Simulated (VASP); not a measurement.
Input of a VASP 6.6.1 run:

File INCAR:

```
SYSTEM = Bi
PREC = Accurate ; ENCUT = 600
EDIFF = 1E-7 ; ISMEAR = 0
SIGMA = 0.1 ; LREAL = .False.
LASPH = .True. ; NELM = 60
ALGO = Fast ; ISIF = 3
LWAVE = .False. ; LCHARG = .False.
GGA = PS ; IBRION = 2
NSW = 100 ; EDIFFG = -0.005
```

KPOINTS

```
Automatic mesh
0
Gamma
  12 12 10
  0 0 0
```

The input POSCAR:

```
Bi
1.0
    4.2768407957      0.0000000000      0.0000000000
   -2.1384203978      3.7038527770      0.0000000000
    0.0000000000      0.0000000000      4.2090028228
Bi
2
Direct
    0.3333333333      0.6666666667      0.2500000000
    0.6666666667      0.3333333333      0.7500000000
```

Potentials or basis: VASP PAW PBE potentials, release 64 (Bi_d).

Launch:

```sh
$ cat potpaw_PBE.64/Bi_d/POTCAR > POTCAR
$ mpirun -np 1 vasp_std > vasp.out
```

(1) Predict the relaxed volume.

(2) Estimate the space group after relaxing (to 0.1 Å).

(3) Estimate the relaxed cell.

Answers

(1) 33.25 Å³/atom.

(2) P6_3/mmc (No. 194).

(3) a = 4.267 Å, b = 4.267 Å, c = 4.216 Å, α = 90.00°, β = 90.00°, γ = 120.00°.

Caveat: the PAW data sets were made with another functional, which shifts forces and pressure a little.

Cost: the PBEsol cell relaxation behind this (2 atoms in its input) needed 16 min (wall time) on one MPI rank of Intel Xeon 8259CL. The host was shared, so the time is rough.
